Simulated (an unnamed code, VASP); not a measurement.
**BaTiO3 in VASP and in the unnamed code**

Contents of POSCAR:

```
BaTiO3
1.0
    4.0073000000      0.0000000000      0.0000000000
    0.0000000000      4.0073000000      0.0000000000
    0.0000000000      0.0000000000      8.0146000000
Ba Ti O
2 2 6
Direct
    0.5774118300      0.5950023200      0.2399217200
    0.5133239400      0.4560751000      0.7636477900
    0.0354144600      0.9982134600      0.0132376500
    0.9499882200      0.9711686500      0.5185272300
    0.5690732100      0.9256262100      0.9797733700
    0.4293289800      0.9665517700      0.5005258200
    0.9689020100      0.5955733500      0.9841481100
    0.9541317500      0.4628596100      0.5236707700
    0.9618464100      0.0102451400      0.2239939200
    0.0405791900      0.0186844000      0.7525536100
```

The input INCAR.step1:

```
SYSTEM = BaTiO3
PREC = Accurate ; ENCUT = 660
ISMEAR = -1 ; SIGMA = 0.05
LREAL = .False. ; LASPH = .True.
NELM = 200 ; LMAXMIX = 4
LDAU = .True. ; LDAUTYPE = 2
LDAUL = -1 2 -1 ; LDAUU = 0 1 0
LDAUJ = 0 0 0 ; NBANDS = 51
GGA = PE ; ALGO = Normal
EDIFF = 1E-5 ; LWAVE = .True.
LCHARG = .False. ; GGA_COMPAT = .False.
KPAR = 4
```

Contents of INCAR.step2:

```
SYSTEM = BaTiO3
PREC = Accurate ; ENCUT = 660
EDIFF = 1E-6 ; ISMEAR = -1
SIGMA = 0.05 ; LREAL = .False.
LASPH = .True. ; NELM = 200
ALGO = Normal ; ISIF = 2
LWAVE = .False. ; LCHARG = .False.
LMAXMIX = 4 ; LDAU = .True.
LDAUTYPE = 2 ; LDAUL = -1 2 -1
LDAUU = 0 1 0 ; LDAUJ = 0 0 0
LDAUPRINT = 1 ; METAGGA = R2SCAN
LMIXTAU = .True. ; NBANDS = 51
ISTART = 1 ; GGA_COMPAT = .False.
KPAR = 4
```

KPOINTS

```
Automatic mesh
0
Gamma
  7 7 4
  0 0 0
```

Contents of input.yaml:

```yaml
crystal:
  lattice:
    - [4.0073, 0.0, 0.0]
    - [0.0, 4.0073, 0.0]
    - [0.0, 0.0, 8.0146]
  atoms:
    - { symbol: Ba, position: [0.57741183, 0.59500232, 0.23992172] }
    - { symbol: Ba, position: [0.51332394, 0.4560751, 0.76364779] }
    - { symbol: Ti, position: [0.03541446, 0.99821346, 0.01323765] }
    - { symbol: Ti, position: [0.94998822, 0.97116865, 0.51852723] }
    - { symbol: O, position: [0.56907321, 0.92562621, 0.97977337] }
    - { symbol: O, position: [0.42932898, 0.96655177, 0.50052582] }
    - { symbol: O, position: [0.96890201, 0.59557335, 0.98414811] }
    - { symbol: O, position: [0.95413175, 0.46285961, 0.52367077] }
    - { symbol: O, position: [0.96184641, 0.01024514, 0.22399392] }
    - { symbol: O, position: [0.04057919, 0.0186844, 0.75255361] }
hamiltonian:
  xc: r2scan
  pseudopotentials: { kind: paw }
  hubbard: { sites: [{ species: Ti, l: d, u_eff: 1.0 }] }
kpoints:
  mp_grid: { grid: [7, 7, 4] }
  band_path:
    path:
      - [[0.0, 0.0, 0.0], [0.0, 0.5, 0.0], [0.5, 0.5, 0.0], [0.0, 0.0, 0.0], [0.0, 0.0, 0.5], [0.0, 0.5, 0.5], [0.5, 0.5, 0.5], [0.0, 0.0, 0.5]]
      - [[0.0, 0.5, 0.0], [0.0, 0.5, 0.5]]
      - [[0.5, 0.5, 0.0], [0.5, 0.5, 0.5]]
    npoints: 10
scf:
  occupations: { method: fermi_dirac, width: 0.05 }
  n_extra_bands: 25
output:
  forces: true
  stress: true
  eigenvalues: true
  fatbands: false
  write_density: true
  write_potential: true
  elf: true
  volumetric_format: npy
```

Alike in both runs: functional r2SCAN; k mesh 7 × 7 × 4; occupations fermi-dirac, width 0.05 eV; no spin polarisation; Hubbard terms Ti d U = 1.0 eV.

|  | VASP | unnamed code |
| --- | --- | --- |
| version | VASP 6.6.1 | unnamed code |
| potentials or method | VASP PAW PBE potentials, release 64 (Ba_sv, Ti_sv, O) | unnamed-code PAW |
| plane-wave cutoff (eV) | 660 | 500 |
| valence electrons in the cell | 80 | 80 |
| task | single point | band structure |

|  | VASP | unnamed code | unnamed code less VASP |
| --- | --- | --- | --- |
| gap on the k mesh at the Fermi level (eV) | 1.91 | 1.87 | -0.033 |
| least direct gap on the mesh (eV) | 1.91 | 1.87 | -0.033 |
| pressure (GPa) | 19.2 | 16.0 | -3.26 |
| traceless stress, the component that is largest in VASP (GPa) | -4.36 | -3.94 | +0.420 |
| rms of the force components (eV/Å) | 2.829 | 2.635 | -0.1936 |

VASP's potentials were made for PBE, not for r2SCAN. The programs project onto different local orbitals, so the same U acts differently, and such runs can settle in different states. Atom by atom the forces differ by 0.262 eV/Å (rms over components).

Neither program's run includes spin-orbit coupling.

Cost of the runs:

- unnamed code: 78 s of wall time on 4 threads of an Arm Neoverse V2, started by `dft run input.yaml --threads 4 --pin off --max-ram 11264MiB --backend cpu --events-out ev --progress --plain --runs-dir out`.

Each run was timed once on a shared host, so it is rough. A run may also have computed things that aren't shown. The unnamed code was a development build.
